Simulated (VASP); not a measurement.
# InSe in VASP: a series of runs

The runs below take InSe through single point, with PBE+D3(BJ).

Everything below comes from runs of VASP 6.6.1. Logs are shortened: lines on timing, memory, paths and dates and some standing lists are left out, and cuts for length are marked.

## (1) The cell of the first run

The cell holds a slab with vacuum, 4 atoms: a = 4.027 Å, b = 4.027 Å, c = 28.272 Å, α = 90.00°, β = 90.00°, γ = 120.00°.

## (2) Single point, PBE+D3(BJ)

Contents of INCAR:

```
PREC = Accurate ; ENCUT = 400
EDIFF = 1E-6 ; ISMEAR = 0
SIGMA = 0.05 ; LREAL = False
LASPH = True ; NELM = 120
ALGO = Normal ; ISIF = 2
LWAVE = False ; LCHARG = True
LDIPOL = True ; IDIPOL = 3
DIPOL = 0.5 0.5 0.254 ; GGA = PE
IVDW = 12 ; LELF = True
LVHAR = True ; LVACPOTAV = True
NBANDS = 27 ; GGA_COMPAT = False
NELMDL = -8
```

Contents of KPOINTS:

```
Automatic mesh
0
Gamma
  9 9 1
```

Contents of POSCAR:

```
InSe
1.0
    4.0270578077      0.0000000000      0.0000000000
   -2.0135289038      3.4875343640      0.0000000000
    0.0000000000      0.0000000000     28.2720974310
In Se
2 2
Direct
    0.0000000000      0.0000000000      0.3038549329
    0.0000000000      0.0000000000      0.2049877078
    0.3333333333      0.6666666667      0.3496751077
    0.3333333333      0.6666666667      0.1591675330
```

Potentials or basis: VASP PAW PBE potentials, release 64 (In_d, Se).

Run with:

```sh
> cat potpaw_PBE.64/In_d/POTCAR potpaw_PBE.64/Se/POTCAR > POTCAR
> mpirun -np 1 vasp_std > vasp.out
```

OUTCAR:

```text
PREC = Accurate
   ENCUT = 400
   EDIFF = 1E-6
   ISMEAR = 0
   LREAL = False
   LASPH = True
   NELM = 120
   ISIF = 2
   GGA = PE
   IVDW = 12
   NELMDL = -8
 IVDW          = 12

 ion  position               nearest neighbor table
   1  0.000  0.000  0.304-   3 2.66   3 2.66   3 2.66   2 2.80
   2  0.000  0.000  0.205-   4 2.66   4 2.66   4 2.66   1 2.80
   3  0.333  0.667  0.350-   1 2.66   1 2.66   1 2.66
   4  0.333  0.667  0.159-   2 2.66   2 2.66   2 2.66

  LATTYP: Found a hexagonal cell.
 ALAT       =     4.0270578077
 C/A-ratio  =     7.0205342911

  Lattice vectors:

 A1 = (   4.0270578077,   0.0000000000,   0.0000000000)
 A2 = (  -2.0135289038,   3.4875343640,   0.0000000000)
 A3 = (   0.0000000000,   0.0000000000,  28.2720974310)

Analysis of symmetry for initial positions (statically):
=====================================================================
 Subroutine PRICEL returns:
 Original cell was already a primitive cell.

 Routine SETGRP: Setting up the symmetry group for a
 hexagonal supercell.

 Subroutine GETGRP returns: Found 12 space group operations
 (whereof  6 operations were pure point group operations)
 out of a pool of 24 trial point group operations.

The static configuration has the point symmetry C_3v.
 The point group associated with its full space group is D_3h.

Analysis of symmetry for dynamics (positions and initial velocities):
=====================================================================
 Subroutine PRICEL returns:
 Original cell was already a primitive cell.

 Routine SETGRP: Setting up the symmetry group for a
 hexagonal supercell.

 Subroutine GETGRP returns: Found 12 space group operations
 (whereof  6 operations were pure point group operations)
 out of a pool of 24 trial point group operations.

The dynamic configuration has the point symmetry C_3v.
 The point group associated with its full space group is D_3h.

 Subroutine INISYM returns: Found 12 space group operations
 (whereof  6 operations are pure point group operations),
 and found     1 'primitive' translations

----------------------------------------------------------------------------------------

                                     Primitive cell

  volume of cell :     397.0675

  direct lattice vectors                    reciprocal lattice vectors
     4.027057808  0.000000000  0.000000000     0.248320250  0.143367763  0.000000000
    -2.013528904  3.487534364  0.000000000     0.000000000  0.286735526  0.000000000
     0.000000000  0.000000000 28.272097431     0.000000000  0.000000000  0.035370563

  length of vectors
     4.027057808  4.027057808 28.272097431     0.286735526  0.286735526  0.035370563

  position of ions in fractional coordinates (direct lattice)
     0.000000000  0.000000000  0.303854933
     0.000000000  0.000000000  0.204987708
     0.333333333  0.666666667  0.349675108
     0.333333333  0.666666667  0.159167533

  ion indices of the primitive-cell ions
   primitive index   ion index
                 1           1
                 2           2
                 3           3
                 4           4

----------------------------------------------------------------------------------------

 KPOINTS: Automatic mesh

Automatic generation of k-mesh.
 Grid dimensions read from file:
 generate k-points for:    9    9    1

 Generating k-lattice:

  Cartesian coordinates                     Fractional coordinates (reciprocal lattice)
     0.027591139  0.015929751  0.000000000     0.111111111  0.000000000  0.000000000
     0.000000000  0.031859503  0.000000000     0.000000000  0.111111111  0.000000000
     0.000000000  0.000000000  0.035370563     0.000000000  0.000000000  1.000000000

  Length of vectors
     0.031859503  0.031859503  0.035370563

  Shift w.r.t. Gamma in fractional coordinates (k-lattice)
     0.000000000  0.000000000  0.000000000

 Subroutine IBZKPT returns following result:
 ===========================================

 Found     12 irreducible k-points:

 Following reciprocal coordinates:
            Coordinates               Weight
  0.000000  0.000000  0.000000      1.000000
  0.111111  0.000000  0.000000      6.000000
  0.222222 -0.000000  0.000000      6.000000
  0.333333  0.000000  0.000000      6.000000
  0.444444 -0.000000  0.000000      6.000000
  0.111111  0.111111  0.000000      6.000000
  0.222222  0.111111  0.000000     12.000000
  0.333333  0.111111  0.000000     12.000000
  0.444444  0.111111  0.000000      6.000000
  0.222222  0.222222  0.000000      6.000000
  0.333333  0.222222  0.000000     12.000000
  0.333333  0.333333  0.000000      2.000000
   k-points           NKPTS =     12   k-points in BZ     NKDIM =     12   number of bands    NBANDS=     27
   number of dos      NEDOS =    301   number of ions     NIONS =      4
   total plane-waves  NPLWV = 150528
   dimension x,y,z NGX =    28 NGY =   28 NGZ =  192
   dimension x,y,z NGXF=    56 NGYF=   56 NGZF=  384
   ions per type =               2   2
   NGX,Y,Z   is equivalent  to a cutoff of  11.56, 11.56, 11.29 a.u.
   NGXF,Y,Z  is equivalent  to a cutoff of  23.12, 23.12, 22.58 a.u.
 SYSTEM =  unknown system
   PREC   = accura    normal or accurate (medium, high low for compatibility)
   ISTART =      0    job   : 0-new  1-cont  2-samecut
   ICHARG =      2    charge: 1-file 2-atom 10-const
   ISPIN  =      1    spin polarized calculation?
   LNONCOLLINEAR =      F non collinear calculations
   LSORBIT =      F    spin-orbit coupling
   LASPH  =      T    aspherical Exc in radial PAW
   ENCUT  =  400.0 eV  29.40 Ry    5.42 a.u.   6.57  6.57 46.10*2*pi/ulx,y,z
   NELM   =    120;   NELMIN=  2; NELMDL= -8     # of ELM steps
   EDIFF  = 0.1E-05   stopping-criterion for ELM
   LREAL  =      F    real-space projection
   EDIFFG = 0.1E-04   stopping-criterion for IOM
   NSW    =      0    number of steps for IOM
   IBRION =     -1    ionic relax: 0-MD 1-quasi-New 2-CG
   NFREE  =      0    steps in history (QN), initial steepest desc. (CG)
   ISIF   =      2    stress and relaxation
   ISYM   =      2    0-nonsym 1-usesym 2-fastsym
   POTIM  = 0.5000    time-step for ionic-motion
   TEBEG  =    0.0;   TEEND  =   0.0 temperature during run
   PSTRESS=    0.0 pullay stress
   NELECT =      38.0000    total number of electrons
   NUPDOWN=      -1.0000    fix difference up-down
   EMIN   =  10.00;   EMAX   =-10.00  energy-range for DOS
   EFERMI =   0.00;   METHOD = LEGACY
   ISMEAR =     0;   SIGMA  =   0.05  broadening in eV -4-tet -1-fermi 0-gaus
   EFERMI_NEDOS =   21; number of points for ismear=-14 and -15
   IALGO  =     38    algorithm
   IMIX   =      4    mixing-type and parameters
     AMIX     =   0.40;   BMIX     =  1.00
     AMIX_MAG =   1.60;   BMIX_MAG =  1.00
  volume/ion in A,a.u.               =      99.27       669.89
  Fermi-wavevector in a.u.,A,eV,Ry     =   0.748827  1.415077  7.629347  0.560741
  Thomas-Fermi vector in A             =   1.845205
   LORBIT       =      0    0 simple, 1 ext, 2 COOP (PROOUT), +10 PAW based schemes
   GGA     = PE    functional components
   LHFCALC =     F    Hartree Fock is set to
   AEXX    =    0.0000 exact exchange contribution
   IVDW    =    12    specifies the selected vdW correction
   LEPSILON=     F    determine dielectric tensor
   LRPA    =     F    only Hartree local field effects (RPA)
 non-spin polarized calculation
 Gauss-broadening in eV      SIGMA  =   0.05
  energy-cutoff  :      400.00
  volume of cell :      397.07
 maximum number of plane-waves:      7281
 NGX is ok and might be reduce to    28
   NGX = 13   NGY = 13   NGZ = 93

 dipolmoment           0.000000      0.000000     -0.000001 electrons x Angstroem

 number of electron      38.0000028 magnetization

 dipolmoment           0.000000      0.000000      0.000003 electrons x Angstroem

 Free energy of the ion-electron system (eV)
  ---------------------------------------------------
  ext. energy  EPLUGINS =         0.00000000
  ---------------------------------------------------
  free energy    TOTEN  =       -14.20309258 eV

  energy without entropy =      -14.20309258  energy(sigma->0) =      -14.20309258

 E-fermi :  -3.0308     XC(G=0):  -3.0066

 val. band max:       -3.2523229979   @ k =   0.1111   0.1111   0.0000
 cond. band min:      -1.6309676560   @ k =   0.0000   0.0000   0.0000
 fundamental gap:      1.6213553419
 Fermi energy:        -3.0307540611

 k-point     1 :       0.0000    0.0000    0.0000
  band No.  band energies     occupation
      1     -17.2580      2.00000
      2     -17.0751      2.00000
      3     -17.0751      2.00000
      4     -16.9930      2.00000
      5     -16.9930      2.00000
      6     -16.9855      2.00000
[... 19 lines left out ...]
     26       2.8931      0.00000
     27       3.0649      0.00000

 k-point     2 :       0.1111    0.0000    0.0000
  band No.  band energies     occupation
      1     -17.2574      2.00000
      2     -17.1146      2.00000
      3     -17.0733      2.00000
      4     -17.0371      2.00000
      5     -16.9886      2.00000
      6     -16.9846      2.00000
[... 19 lines left out ...]
     26       2.7365      0.00000
     27       3.0430      0.00000

 k-point     3 :       0.2222   -0.0000    0.0000
  band No.  band energies     occupation
      1     -17.2697      2.00000
      2     -17.1824      2.00000
      3     -17.1292      2.00000
      4     -17.0712      2.00000
      5     -16.9965      2.00000
      6     -16.9632      2.00000
[... 19 lines left out ...]
     26       2.9040      0.00000
     27       3.4614      0.00000

 k-point     4 :       0.3333    0.0000    0.0000
  band No.  band energies     occupation
      1     -17.3214      2.00000
      2     -17.2116      2.00000
      3     -17.2025      2.00000
      4     -17.0716      2.00000
      5     -17.0054      2.00000
      6     -16.9392      2.00000
[... 19 lines left out ...]
     26       3.4097      0.00000
     27       4.1737      0.00000

 k-point     5 :       0.4444   -0.0000    0.0000
  band No.  band energies     occupation
      1     -17.3622      2.00000
      2     -17.2575      2.00000
      3     -17.2016      2.00000
      4     -17.0728      2.00000
      5     -17.0110      2.00000
      6     -16.9237      2.00000
[... 19 lines left out ...]
     26       4.2821      0.00000
     27       4.2831      0.00000

 k-point     6 :       0.1111    0.1111    0.0000
  band No.  band energies     occupation
      1     -17.2622      2.00000
      2     -17.1668      2.00000
      3     -17.1028      2.00000
      4     -17.0726      2.00000
      5     -16.9927      2.00000
      6     -16.9710      2.00000
[... 19 lines left out ...]
     26       2.8321      0.00000
     27       3.0607      0.00000

 k-point     7 :       0.2222    0.1111    0.0000
  band No.  band energies     occupation
      1     -17.2982      2.00000
      2     -17.2007      2.00000
      3     -17.1840      2.00000
      4     -17.0745      2.00000
      5     -16.9985      2.00000
      6     -16.9509      2.00000
[... 19 lines left out ...]
     26       3.3801      0.00000
     27       3.6779      0.00000

 k-point     8 :       0.3333    0.1111    0.0000
  band No.  band energies     occupation
      1     -17.3470      2.00000
      2     -17.2433      2.00000
      3     -17.2025      2.00000
      4     -17.0777      2.00000
      5     -17.0038      2.00000
      6     -16.9334      2.00000
[... 19 lines left out ...]
     26       3.9787      0.00000
     27       4.0720      0.00000

 k-point     9 :       0.4444    0.1111    0.0000
  band No.  band energies     occupation
      1     -17.3664      2.00000
      2     -17.2645      2.00000
      3     -17.2011      2.00000
      4     -17.0792      2.00000
      5     -17.0058      2.00000
      6     -16.9267      2.00000
[... 19 lines left out ...]
     26       4.1527      0.00000
     27       4.7865      0.00000

 k-point    10 :       0.2222    0.2222    0.0000
  band No.  band energies     occupation
      1     -17.3372      2.00000
      2     -17.2351      2.00000
      3     -17.2033      2.00000
      4     -17.0828      2.00000
      5     -16.9961      2.00000
      6     -16.9433      2.00000
[... 19 lines left out ...]
     26       4.0383      0.00000
     27       4.2852      0.00000

 k-point    11 :       0.3333    0.2222    0.0000
  band No.  band energies     occupation
      1     -17.3621      2.00000
      2     -17.2644      2.00000
      3     -17.2011      2.00000
      4     -17.0892      2.00000
      5     -16.9931      2.00000
      6     -16.9401      2.00000
[... 19 lines left out ...]
     26       4.4652      0.00000
     27       4.4803      0.00000

 k-point    12 :       0.3333    0.3333    0.0000
  band No.  band energies     occupation
      1     -17.3666      2.00000
      2     -17.2715      2.00000
      3     -17.2003      2.00000
      4     -17.0949      2.00000
      5     -16.9844      2.00000
      6     -16.9478      2.00000
[... 19 lines left out ...]
     26       4.3929      0.00000
     27       4.7811      0.00000

------------------------ aborting loop because EDIFF is reached ----------------------------------------

 Edisp (eV)   -0.88601

 E8    (eV) :    -0.4273

  FORCE on cell =-STRESS in cart. coord.  units (eV):
  Direction    XX          YY          ZZ          XY          YZ          ZX
  --------------------------------------------------------------------------------------
  -------------------------------------------------------------------------------------
  Total      -0.00938    -0.00938    -0.02090    -0.00000     0.00000     0.00000
  in kB      -0.03785    -0.03785    -0.08435    -0.00000     0.00000     0.00000
  external pressure =       -0.05 kB  Pullay stress =        0.00 kB

 VOLUME and BASIS-vectors are now :
 -----------------------------------------------------------------------------
  energy-cutoff  :      400.00
  volume of cell :      397.07
      direct lattice vectors                 reciprocal lattice vectors
     4.027057808  0.000000000  0.000000000     0.248320250  0.143367763  0.000000000
    -2.013528904  3.487534364  0.000000000     0.000000000  0.286735526  0.000000000
     0.000000000  0.000000000 28.272097431     0.000000000  0.000000000  0.035370563

 POSITION                                       TOTAL-FORCE (eV/Angst)
 -----------------------------------------------------------------------------------
      0.00000      0.00000      8.59062        -0.000000     -0.000000     -0.015060
      0.00000      0.00000      5.79543        -0.000000     -0.000000      0.015060
     -0.00000      2.32502      9.88605         0.000000      0.000000      0.013283
     -0.00000      2.32502      4.50000         0.000000      0.000000     -0.013283
 -----------------------------------------------------------------------------------
    total drift:                                0.000000     -0.000001      0.000534

  FREE ENERGIE OF THE ION-ELECTRON SYSTEM (eV)
  ---------------------------------------------------
  free  energy   TOTEN  =       -15.0890999912 eV

  energy  without entropy=      -15.0890999912  energy(sigma->0) =      -15.08909999

 vacuum level on the upper side and lower side of the slab         2.743         2.743
```

It took 5.2 min on 1 thread of Intel Xeon 8259CL, shared host; peak memory 0.41 GiB.

Results:

```
Free energy                : -15.0891 eV
Largest force              : 0.015 eV/Å
Band gap on the k mesh     : 1.62 eV (least direct gap 1.69 eV)
Dispersion energy per atom : -0.222 eV
```

Forces in eV/Å, atoms in the order of the input:
```
In   0.000  0.000 -0.015
In   0.000  0.000  0.015
Se   0.000  0.000  0.013
Se   0.000  0.000 -0.013
```

Caveat: spin-orbit coupling is left out, which moves the levels of the heavy elements.

(Part 1 of 2 ends here.)
